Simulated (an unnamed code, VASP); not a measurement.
**Two plane-wave programs on Zr3H2**

```
Zr H
1.0
     5.95346    0.00000    0.00000
    -2.97673    5.15585    0.00000
     0.00000    0.00000    2.95162
Zr H
3 2
Direct
  0.50000 0.00000 0.50000
  0.00000 0.50000 0.50000
  0.50000 0.50000 0.50000
  0.66667 0.33333 0.00000
  0.33333 0.66667 0.00000
```

Alike in both runs: functional PBE; k mesh 6 × 6 × 12; occupations gaussian, width 0.1 eV; no spin polarisation.

The unnamed code relaxed the structure, and its values are those at the end. VASP's run is a single point on that final structure, the one shown.

|  | VASP | unnamed code |
| --- | --- | --- |
| version | VASP 6.6.1 | unnamed code |
| potentials or method | VASP PAW PBE potentials, release 64 (Zr_sv, H) | scalar-relativistic, plane waves, PAW |
| plane-wave cutoff (eV) | 520 | 420 |
| valence electrons in the cell | 38 | 38 |

```tsv
	VASP	unnamed code	unnamed code less VASP
gap on the k mesh at the Fermi level (eV)	none	none	-
pressure (GPa)	0.0	0.0	0.00
```

A gap of «none» marks a metal or a gap that the smearing closes.

How long it took:

- unnamed code: 23 s of wall time on 1 thread of an Arm Neoverse V2, started by `dft run input.yaml --threads 1 --pin off --max-ram 2560MiB --backend cpu --events-out ev --progress --plain --runs-dir out`.

Each run was timed once on a shared host, so it is rough. The unnamed code's time covers its whole relaxation, of 4 steps. The unnamed code was a development build.
